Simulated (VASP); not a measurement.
AsRu3, 4 atoms in the cell. It takes space group P6/mmm (No. 191, hexagonal). Conventional cell: a = 4.358 Å, b = 4.358 Å, c = 4.587 Å, α = 90.00°, β = 90.00°, γ = 120.00°. As (site symmetry 6/mmm) has 8 Ru at 2.29 to 2.52 Å within 3.0 Å. Ru (site symmetry 6/mmm) has 2 As at 2.29 Å within 3.0 Å. Within 3.5 Å of Ru (site symmetry -6m2) lie 9 Ru at 2.52 to 3.40 Å and 3 As at 2.52 Å. 

```yaml
Program: VASP 6.6.1
Task: single point
Functional: PBE
Potentials_or_basis: VASP PAW PBE potentials, release 64 (As, Ru_pv)
Cutoff: 500 eV
k_mesh: 12 × 12 × 10
Occupations: gaussian, width 0.1 eV
Spin: no spin polarisation
Dipole_correction: no
Further_INCAR_settings: ALGO = Normal; EDIFF = 1e-06; NBANDS = 32
```

Potentials or basis: VASP PAW PBE potentials, release 64 (As, Ru_pv).

Run with:

```bash
$ cat potpaw_PBE.64/As/POTCAR potpaw_PBE.64/Ru_pv/POTCAR > POTCAR
$ mpirun -np 1 vasp_std > vasp.out
```

Hardware: 1 thread of Intel(R) Xeon(R) Processor (Emerald Rapids) (shared host).

Task: Estimate the wall time of this run.

Result: It took 5.6 min on 1 thread of Intel(R) Xeon(R) Processor (Emerald Rapids) (shared host), peak memory 0.33 GiB. Counts: scf iterations 15, k points 114.
